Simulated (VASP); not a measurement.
Wanted: the native input for a VASP 6.6.1 run.

| Item | Value |
| --- | --- |
| Task | single point |
| Functional | PBE |
| Potentials or basis | VASP PAW PBE potentials, release 64 (B, As) |
| Cutoff | 500 eV |
| k mesh | 3 × 3 × 5 |
| Occupations | gaussian, width 0.2 eV |
| Spin | no spin polarisation |
| Dipole correction | no |
| Further INCAR settings | ALGO = Normal; EDIFF = 1e-06; NBANDS = 24 |

The structure of B3As4 lies in POSCAR:

```
B3As4
1.0
    3.3263569263     -4.4148419599      0.0000000000
    3.3263569263      4.4148419599      0.0000000000
    0.0000000000      0.0000000000      3.3154908669
B As
3 4
Direct
    0.5000000000      0.0000000000      0.5000000000
    0.0000000000      0.5000000000      0.5000000000
    0.0000000000      0.0000000000      0.0000000000
    0.7692550411      0.7692550411      0.5000000000
    0.2307449589      0.2307449589      0.5000000000
    0.2491058555      0.7508941445      0.0000000000
    0.7508941445      0.2491058555      0.0000000000
```

The cell was generated, and may not be a known phase.

One way to write it, as run:

INCAR

```
ALGO = Normal
EDIFF = 1E-6
ENCUT = 500
GGA = PE
GGA_COMPAT = F
ISIF = 2
ISMEAR = 0
LASPH = T
LCHARG = F
LREAL = F
LWAVE = F
NBANDS = 24
NELM = 120
PREC = Accurate
SIGMA = 0.2
```

KPOINTS

```
k-points
0
Gamma
  3 3 5
```

Potentials or basis: VASP PAW PBE potentials, release 64 (B, As).

Command:

```bash
$ cat potpaw_PBE.64/B/POTCAR potpaw_PBE.64/As/POTCAR > POTCAR
$ mpirun -np 1 vasp_std > vasp.out
```

It gave:

The pressure is 0.5 GPa, the largest force is 0.030 eV/Å and the band gap on the k mesh is zero (an odd number of electrons rules out a gap without spin polarisation).

Caveat: the k points lie up to 0.39 Å⁻¹ apart, too coarse for converged energies and pressures of a metal; an odd number of electrons without spin polarisation forces a metal; a magnetic or distorted state may lie lower.

It took 32 s on 1 thread of Intel(R) Xeon(R) Processor (Emerald Rapids) (shared host), peak memory 0.19 GiB.
